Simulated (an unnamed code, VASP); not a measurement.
One calculation of Ag, two programs

Contents of INCAR:

```
ALGO = Fast ; EDIFF = 1E-6
ENCUT = 520 ; GGA = PS
ISIF = 2 ; ISMEAR = 0
LASPH = T ; LCHARG = T
LELF = T ; LREAL = F
LVHAR = T ; LWAVE = F
NBANDS = 18 ; NELM = 60
PREC = Accurate ; SIGMA = 0.15
```

File KPOINTS:

```
k-points
0
Gamma
  24 24 14
```

The input POSCAR:

```
Ag
1.0
    2.9817451752      0.0000000000      0.0000000000
   -1.4908725876      2.5822670693      0.0000000000
    0.0000000000      0.0000000000      4.6907149289
Ag
2
Direct
    0.3333333333      0.6666666667      0.2500000000
    0.6666666667      0.3333333333      0.7500000000
```

Input for the unnamed code:

```yaml
crystal:
  lattice:
    - [2.9817451752, 0.0, 0.0]
    - [-1.4908725876, 2.5822670693, 0.0]
    - [0.0, 0.0, 4.6907149289]
  atoms:
    - { symbol: Ag, position: [0.3333333333, 0.6666666667, 0.25] }
    - { symbol: Ag, position: [0.6666666667, 0.3333333333, 0.75] }
basis:
  ecutwfc: 420
kpoints:
  mp_grid: { grid: [24, 24, 14] }
hamiltonian:
  xc: pbesol
scf:
  occupations: { method: gaussian, width: 0.15 }
output:
  forces: true
  stress: true
  eigenvalues: true
  write_density: true
  write_potential: true
  elf: true
  volumetric_format: npy
```

Change from the starting cell: strain +0.040 along x and y, +0.000 along z, atoms carried along.

Alike in both runs: task single point; functional PBEsol; k mesh 24 × 24 × 14; occupations gaussian, width 0.15 eV; no spin polarisation.

```csv
,VASP,unnamed code
version,VASP 6.6.1,unnamed code
potentials or method,"VASP PAW PBE potentials, release 64 (Ag)","scalar-relativistic, plane waves, PAW"
plane-wave cutoff (eV),520,420
valence electrons in the cell,22,38
```

```tsv
	VASP	unnamed code	unnamed code less VASP
gap on the k mesh at the Fermi level (eV)	none	none	-
pressure (GPa)	-7.4	-7.3	+0.17
traceless stress, the component that is largest in VASP (GPa)	2.16	2.19	+0.024
```

VASP's potentials were made for PBE, not for PBEsol. A gap of «none» marks a metal or a gap that the smearing closes. VASP's potentials hold 22 valence electrons a cell and the unnamed code's 38, so a difference there can come from the potentials and not from the codes.

Run times:

- unnamed code: 11 s of wall time on 2 threads of an Arm Neoverse V1, started by `dft run input.yaml --threads 2 --pin off --max-ram 5120MiB --backend cpu --events-out ev --progress --plain --runs-dir out`.

Each run was timed once on a host shared with other jobs, which can slow it. A run may also have computed things that aren't shown. The unnamed code was a development build. These times show the scale of the cost.
